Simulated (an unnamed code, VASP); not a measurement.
**FePt: VASP beside the unnamed code**

```
CELL_PARAMETERS angstrom
2.72350 0.00000 0.00000
0.00000 2.72350 0.00000
0.00000 0.00000 3.72000
ATOMIC_POSITIONS crystal
Pt 0.50000 0.50000 0.50000
Fe 0.00000 0.00000 0.00000
```

Alike in both runs: task single point; functional LDA; k mesh 10 × 10 × 7; occupations gaussian, width 0.05 eV; collinear spin.

|  | VASP | unnamed code |
| --- | --- | --- |
| version | VASP 6.6.1 | unnamed code |
| potentials or method | VASP PAW LDA potentials, release 64 (Pt_sv_GW, Fe_sv) | unnamed-code PAW |
| plane-wave cutoff (eV) | 690 | 420 |
| valence electrons in the cell | 34 | 34 |

VASP gave:

```
gap on the k mesh at the Fermi level (eV)                     : none
pressure (GPa)                                                : -13.3
traceless stress, the component that is largest in VASP (GPa) : 0.95
net moment per atom (μB)                                      : 1.60
size of the moment on the site where the two differ most (μB) : 2.72
```

Task: Estimate the unnamed code's values.

Result: gap on the k mesh at the Fermi level (eV): none; pressure (GPa): -12.7; traceless stress, the component that is largest in VASP (GPa): 0.93; net moment per atom (μB): 1.60; size of the moment on the site where the two differ most (μB): 2.86.

LDA's correlation is that of Perdew and Zunger in VASP and of Perdew and Wang (1992) in the unnamed code. Site moments also hang on the region over which each program counts them. A gap of «none» marks a metal or a gap that the smearing closes.

Neither program's run includes spin-orbit coupling.

How long it took:

|  | VASP | unnamed code |
| --- | --- | --- |
| wall time | not given | 14 s |
| run on | 1 core | 2 threads |
| processor | Intel Xeon Platinum 8259CL (Skylake/Cascade Lake) | Intel Xeon at 2.5 GHz (Skylake/Cascade Lake) |
| launch command | `mpirun -np 1 vasp_std > vasp.out` | `dft run input.yaml --threads 2 --pin off --max-ram 5632MiB --backend cpu --events-out ev --progress --plain --runs-dir out` |

Each time is that of a single run on a shared host, so it is rough. A run may also have computed things that aren't shown. The unnamed code was a development build. These times show the scale of the cost.
